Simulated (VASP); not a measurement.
# BiSb in VASP: further runs, part 2 of 2

VASP 6.6.1. Earlier steps stand in the parts before.

### Step 3. Single point, PBE+D3(BJ)

This run uses another cell than the first one.

INCAR reads:

```
ALGO = Normal
DIPOL = 0.5 0.5 0.500
EDIFF = 1E-6
ENCUT = 400
GGA = PE
GGA_COMPAT = F
IDIPOL = 3
ISIF = 2
ISMEAR = 0
IVDW = 12
LASPH = T
LCHARG = T
LDIPOL = T
LELF = T
LREAL = F
LVACPOTAV = T
LVHAR = T
LWAVE = F
NBANDS = 17
NELM = 120
NELMDL = -8
PREC = Accurate
SIGMA = 0.02
```

KPOINTS reads:

```
k-points
0
Gamma
  9 9 1
```

POSCAR reads:

```
BiSb
1.0
    4.4310000000      0.0000000000      0.0000000000
   -2.2155000000      3.8373585642      0.0000000000
    0.0000000000      0.0000000000     28.0000000000
Sb Bi
1 1
Direct
    0.3333333333      0.6666666667      0.5000000000
    0.6666666667      0.3333333333      0.5000000000
```

Potentials or basis: VASP PAW PBE potentials, release 64 (Sb, Bi_d).

Started as:

```sh
$ cat potpaw_PBE.64/Sb/POTCAR potpaw_PBE.64/Bi_d/POTCAR > POTCAR
$ mpirun -np 1 vasp_std > vasp.out
```

OUTCAR:

```text
EDIFF = 1E-6
   ENCUT = 400
   GGA = PE
   ISIF = 2
   ISMEAR = 0
   IVDW = 12
   LASPH = T
   LREAL = F
   NELM = 120
   NELMDL = -8
   PREC = Accurate
 IVDW          = 12

 ion  position               nearest neighbor table
   1  0.333  0.667  0.500-   2 2.56   2 2.56   2 2.56
   2  0.667  0.333  0.500-   1 2.56   1 2.56   1 2.56

  LATTYP: Found a hexagonal cell.
 ALAT       =     4.4310000000
 C/A-ratio  =     6.3191153239

  Lattice vectors:

 A1 = (   4.4310000000,   0.0000000000,   0.0000000000)
 A2 = (  -2.2155000000,   3.8373585642,   0.0000000000)
 A3 = (   0.0000000000,   0.0000000000,  28.0000000000)

Analysis of symmetry for initial positions (statically):
=====================================================================
 Subroutine PRICEL returns:
 Original cell was already a primitive cell.

 Routine SETGRP: Setting up the symmetry group for a
 hexagonal supercell.

 Subroutine GETGRP returns: Found 12 space group operations
 (whereof 12 operations were pure point group operations)
 out of a pool of 24 trial point group operations.

The static configuration has the point symmetry D_3h.

Analysis of symmetry for dynamics (positions and initial velocities):
=====================================================================
 Subroutine PRICEL returns:
 Original cell was already a primitive cell.

 Routine SETGRP: Setting up the symmetry group for a
 hexagonal supercell.

 Subroutine GETGRP returns: Found 12 space group operations
 (whereof 12 operations were pure point group operations)
 out of a pool of 24 trial point group operations.

The dynamic configuration has the point symmetry D_3h.

 Subroutine INISYM returns: Found 12 space group operations
 (whereof 12 operations are pure point group operations),
 and found     1 'primitive' translations

----------------------------------------------------------------------------------------

                                     Primitive cell

  volume of cell :     476.0934

  direct lattice vectors                    reciprocal lattice vectors
     4.431000000  0.000000000  0.000000000     0.225682690  0.130297962  0.000000000
    -2.215500000  3.837358564  0.000000000     0.000000000  0.260595924  0.000000000
     0.000000000  0.000000000 28.000000000     0.000000000  0.000000000  0.035714286

  length of vectors
     4.431000000  4.431000000 28.000000000     0.260595924  0.260595924  0.035714286

  position of ions in fractional coordinates (direct lattice)
     0.333333333  0.666666667  0.500000000
     0.666666667  0.333333333  0.500000000

  ion indices of the primitive-cell ions
   primitive index   ion index
                 1           1
                 2           2

----------------------------------------------------------------------------------------

 KPOINTS: k-points

Automatic generation of k-mesh.
 Grid dimensions read from file:
 generate k-points for:    9    9    1

 Generating k-lattice:

  Cartesian coordinates                     Fractional coordinates (reciprocal lattice)
     0.025075854  0.014477551  0.000000000     0.111111111  0.000000000  0.000000000
     0.000000000  0.028955103  0.000000000     0.000000000  0.111111111  0.000000000
     0.000000000  0.000000000  0.035714286     0.000000000  0.000000000  1.000000000

  Length of vectors
     0.028955103  0.028955103  0.035714286

  Shift w.r.t. Gamma in fractional coordinates (k-lattice)
     0.000000000  0.000000000  0.000000000

 Subroutine IBZKPT returns following result:
 ===========================================

 Found     12 irreducible k-points:

 Following reciprocal coordinates:
            Coordinates               Weight
  0.000000  0.000000  0.000000      1.000000
  0.111111  0.000000  0.000000      6.000000
  0.222222 -0.000000  0.000000      6.000000
  0.333333  0.000000  0.000000      6.000000
  0.444444 -0.000000  0.000000      6.000000
  0.111111  0.111111  0.000000      6.000000
  0.222222  0.111111  0.000000     12.000000
  0.333333  0.111111  0.000000     12.000000
  0.444444  0.111111  0.000000      6.000000
  0.222222  0.222222  0.000000      6.000000
  0.333333  0.222222  0.000000     12.000000
  0.333333  0.333333  0.000000      2.000000
   k-points           NKPTS =     12   k-points in BZ     NKDIM =     12   number of bands    NBANDS=     17
   number of dos      NEDOS =    301   number of ions     NIONS =      2
   total plane-waves  NPLWV = 172800
   dimension x,y,z NGX =    30 NGY =   30 NGZ =  192
   dimension x,y,z NGXF=    60 NGYF=   60 NGZF=  384
   ions per type =               1   1
   NGX,Y,Z   is equivalent  to a cutoff of  11.26, 11.26, 11.40 a.u.
   NGXF,Y,Z  is equivalent  to a cutoff of  22.51, 22.51, 22.80 a.u.
 SYSTEM =  unknown system
   PREC   = accura    normal or accurate (medium, high low for compatibility)
   ISTART =      0    job   : 0-new  1-cont  2-samecut
   ICHARG =      2    charge: 1-file 2-atom 10-const
   ISPIN  =      1    spin polarized calculation?
   LNONCOLLINEAR =      F non collinear calculations
   LSORBIT =      F    spin-orbit coupling
   LASPH  =      T    aspherical Exc in radial PAW
   ENCUT  =  400.0 eV  29.40 Ry    5.42 a.u.   7.23  7.23 45.66*2*pi/ulx,y,z
   NELM   =    120;   NELMIN=  2; NELMDL= -8     # of ELM steps
   EDIFF  = 0.1E-05   stopping-criterion for ELM
   LREAL  =      F    real-space projection
[... 7 lines left out ...]
   TEBEG  =    0.0;   TEEND  =   0.0 temperature during run
   PSTRESS=    0.0 pullay stress
   NELECT =      20.0000    total number of electrons
   NUPDOWN=      -1.0000    fix difference up-down
   EMIN   =  10.00;   EMAX   =-10.00  energy-range for DOS
   EFERMI =   0.00;   METHOD = LEGACY
   ISMEAR =     0;   SIGMA  =   0.02  broadening in eV -4-tet -1-fermi 0-gaus
   EFERMI_NEDOS =   21; number of points for ismear=-14 and -15
   IALGO  =     38    algorithm
   IMIX   =      4    mixing-type and parameters
     AMIX     =   0.40;   BMIX     =  1.00
     AMIX_MAG =   1.60;   BMIX_MAG =  1.00
  volume/ion in A,a.u.               =     238.05      1606.42
  Fermi-wavevector in a.u.,A,eV,Ry     =   0.569099  1.075440  4.406561  0.323873
  Thomas-Fermi vector in A             =   1.608598
   LORBIT       =      0    0 simple, 1 ext, 2 COOP (PROOUT), +10 PAW based schemes
   GGA     = PE    functional components
   LHFCALC =     F    Hartree Fock is set to
   AEXX    =    0.0000 exact exchange contribution
   IVDW    =    12    specifies the selected vdW correction
   LEPSILON=     F    determine dielectric tensor
   LRPA    =     F    only Hartree local field effects (RPA)
 non-spin polarized calculation
 Gauss-broadening in eV      SIGMA  =   0.02
  energy-cutoff  :      400.00
  volume of cell :      476.09
 maximum number of plane-waves:      8685
 NGX is ok and might be reduce to    30
   NGX = 15   NGY = 15   NGZ = 91

 dipolmoment           0.000000      0.000000     -0.000000 electrons x Angstroem

 number of electron      19.9999992 magnetization

 dipolmoment           0.000000      0.000000      0.000000 electrons x Angstroem

 Free energy of the ion-electron system (eV)
  ---------------------------------------------------
  ext. energy  EPLUGINS =         0.00000000
  ---------------------------------------------------
  free energy    TOTEN  =        -4.72622384 eV

  energy without entropy =       -4.72622384  energy(sigma->0) =       -4.72622384

 E-fermi :  -2.6857     XC(G=0):  -1.6645

 val. band max:       -2.8319251174   @ k =   0.4444   0.1111   0.0000
 cond. band min:      -2.5791266448   @ k =   0.4444  -0.0000   0.0000
 fundamental gap:      0.2527984726
 Fermi energy:        -2.6857289162

 k-point     1 :       0.0000    0.0000    0.0000
  band No.  band energies     occupation
      1     -25.8601      2.00000
      2     -25.8601      2.00000
      3     -25.7064      2.00000
      4     -25.6339      2.00000
      5     -25.6339      2.00000
      6     -16.5205      2.00000
[... 9 lines left out ...]
     16       1.5135      0.00000
     17       1.9376      0.00000
[... 201 lines left out ...]
 k-point    12 :       0.3333    0.3333    0.0000
  band No.  band energies     occupation
      1     -25.8702      2.00000
      2     -25.8139      2.00000
      3     -25.6724      2.00000
      4     -25.6423      2.00000
      5     -25.6361      2.00000
      6     -14.4918      2.00000
[... 9 lines left out ...]
     16       3.2732      0.00000
     17       4.2950      0.00000

------------------------ aborting loop because EDIFF is reached ----------------------------------------

 vacuum level on the upper side and lower side of the slab       (xc-potential included)        -0.130        -0.130

 Edisp (eV)   -0.42441

 E8    (eV) :    -0.2177

  FORCE on cell =-STRESS in cart. coord.  units (eV):
  Direction    XX          YY          ZZ          XY          YZ          ZX
  --------------------------------------------------------------------------------------
  -------------------------------------------------------------------------------------
  Total      17.04079    17.04079    -0.02869     0.00000     0.00000     0.00000
  in kB      57.34667    57.34667    -0.09654     0.00000     0.00000     0.00000
  external pressure =       38.20 kB  Pullay stress =        0.00 kB

 VOLUME and BASIS-vectors are now :
 -----------------------------------------------------------------------------
  energy-cutoff  :      400.00
  volume of cell :      476.09
      direct lattice vectors                 reciprocal lattice vectors
     4.431000000  0.000000000  0.000000000     0.225682690  0.130297962  0.000000000
    -2.215500000  3.837358564  0.000000000     0.000000000  0.260595924  0.000000000
     0.000000000  0.000000000 28.000000000     0.000000000  0.000000000  0.035714286

 POSITION                                       TOTAL-FORCE (eV/Angst)
 -----------------------------------------------------------------------------------
     -0.00000      2.55824     14.00000        -0.000000     -0.000000      0.000000
      2.21550      1.27912     14.00000         0.000000      0.000000      0.000000
 -----------------------------------------------------------------------------------
    total drift:                                0.000001     -0.000001      0.000000

  FREE ENERGIE OF THE ION-ELECTRON SYSTEM (eV)
  ---------------------------------------------------
  free  energy   TOTEN  =        -5.1506322174 eV

  energy  without entropy=       -5.1506322174  energy(sigma->0) =       -5.15063222

 vacuum level on the upper side and lower side of the slab         1.487         1.487
```

OSZICAR:

```text
N       E                     dE             d eps       ncg     rms          rms(c)
DAV:   1     0.123630909896E+03    0.12363E+03   -0.71142E+03   504   0.642E+02
DAV:   2     0.426538125494E+01   -0.11937E+03   -0.11767E+03   494   0.212E+02
DAV:   3    -0.457691056410E+01   -0.88423E+01   -0.86245E+01   495   0.631E+01
[... 16 lines left out ...]
DAV:  20    -0.472620870825E+01   -0.28143E-04   -0.16425E-06   393   0.400E-03    0.491E-04
DAV:  21    -0.472621605055E+01   -0.73423E-05   -0.21187E-07   397   0.206E-03    0.354E-04
DAV:  22    -0.472622043115E+01   -0.43806E-05   -0.75587E-08   378   0.942E-04    0.260E-04
DAV:  23    -0.472622335820E+01   -0.29271E-05   -0.68188E-08   361   0.859E-04    0.616E-05
DAV:  24    -0.472622383556E+01   -0.47736E-06   -0.36629E-09   375   0.372E-04
   1 F= -.51506322E+01 E0= -.51506322E+01  d E =-.383501E-15
```

It took 2.3 min on 1 thread of Intel Xeon 8481C, shared host; peak memory 0.44 GiB.

Results:

| Property | Result |
| --- | --- |
| Free energy | -5.1506 eV |
| Band gap on the k mesh | zero (bands 10 and 11 overlap by 0.74 eV) |
| Dispersion energy per atom | -0.212 eV |
| Work function of the upper face | 4.17 eV |
| Work function of the lower face | 4.17 eV |

Levels at points of the mesh, in eV from the Fermi level:
| k point | band 8 | band 9 | band 10 | band 11 | band 12 | band 13 |
| --- | --- | --- | --- | --- | --- | --- |
| (0.00, 0.00, 0.00) | -3.64 | -2.77 | -2.77 | 2.13 | 2.13 | 2.77 |

Caveat: spin-orbit coupling is left out, which moves the levels of the heavy elements.

The gap in the log of VASP goes by the Fermi energy; the results here count the filled bands.